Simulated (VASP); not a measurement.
A run of VASP 6.6.1:

File INCAR:

```
PREC = Accurate
ENCUT = 600
EDIFF = 1E-6
ISMEAR = 0
SIGMA = 0.1
LREAL = False
LASPH = True
NELM = 120
ALGO = Normal
ISIF = 2
LWAVE = False
LCHARG = False
GGA = PE
NBANDS = 35
GGA_COMPAT = False
```

Contents of KPOINTS:

```
regular mesh
0
Gamma
  10 10 4
```

POSCAR

```
CaHfO
1.0
    3.7046395922      0.0000000000      0.0000000000
    0.0000000000      3.7046395922      0.0000000000
    0.0000000000      0.0000000000      9.0727532275
Ca Hf O
2 2 2
Direct
    0.5000000000      0.0000000000      0.3736864565
    0.0000000000      0.5000000000      0.6263135435
    0.0000000000      0.0000000000      0.0000000000
    0.5000000000      0.5000000000      0.0000000000
    0.5000000000      0.0000000000      0.6195762458
    0.0000000000      0.5000000000      0.3804237542
```

Potentials or basis: VASP PAW PBE potentials, release 64 (Ca_sv, Hf_pv, O).

Launch:

```bash
$ cat potpaw_PBE.64/Ca_sv/POTCAR potpaw_PBE.64/Hf_pv/POTCAR potpaw_PBE.64/O/POTCAR > POTCAR
$ mpirun -np 1 vasp_std > vasp.out
```

Hardware: 1 thread of Intel(R) Xeon(R) Processor (Emerald Rapids), on a shared host.

Task: Estimate the wall time of this run.

Result: Run time: 5.7 min on 1 thread of Intel(R) Xeon(R) Processor (Emerald Rapids) (shared host), peak memory 0.46 GiB. Counts: scf iterations 16, k points 63.
